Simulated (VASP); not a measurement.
MnF2, 6 atoms in the cell. Symmetry: P4_2/mnm, No. 136, tetragonal system. Conventional cell: a = 4.984 Å, b = 4.984 Å, c = 3.365 Å, α = 90.00°, β = 90.00°, γ = 90.00°. Mn (site symmetry mmm) has 6 F at 2.15 to 2.17 Å within 2.8 Å. Within 2.8 Å of F (site symmetry m2m) lie 3 Mn at 2.15 to 2.17 Å and 1 F at 2.74 Å. 

- Program: VASP 6.6.1
- Task: single point
- Functional: PBE
- Potentials or basis: VASP PAW PBE potentials, release 64 (Mn_sv, F)
- Cutoff: 700 eV
- k mesh: 3 × 3 × 4
- Occupations: gaussian, width 0.05 eV
- Spin: collinear spin, antiferromagnetic start
- Starting moments: [5.0, -5.0, 0.0, 0.0, 0.0, 0.0] μB
- Hubbard terms: Mn d U = 3.9 eV
- Dipole correction: no
- Further INCAR settings: ALGO = Normal; EDIFF = 1e-06; NBANDS = 42

Potentials or basis: VASP PAW PBE potentials, release 64 (Mn_sv, F).

Launch:

```console
$ cat potpaw_PBE.64/Mn_sv/POTCAR potpaw_PBE.64/F/POTCAR > POTCAR
$ mpirun -np 1 vasp_std > vasp.out
```

Hardware: 1 thread of Intel(R) Xeon(R) Platinum 8488C (Sapphire Rapids), with other jobs on the host.

Q: How long does it take, and how much memory?

A: Run time: 86 s on 1 thread of Intel(R) Xeon(R) Platinum 8488C (Sapphire Rapids) (shared host), peak memory 0.32 GiB. Counts: scf iterations 16, k points 9.
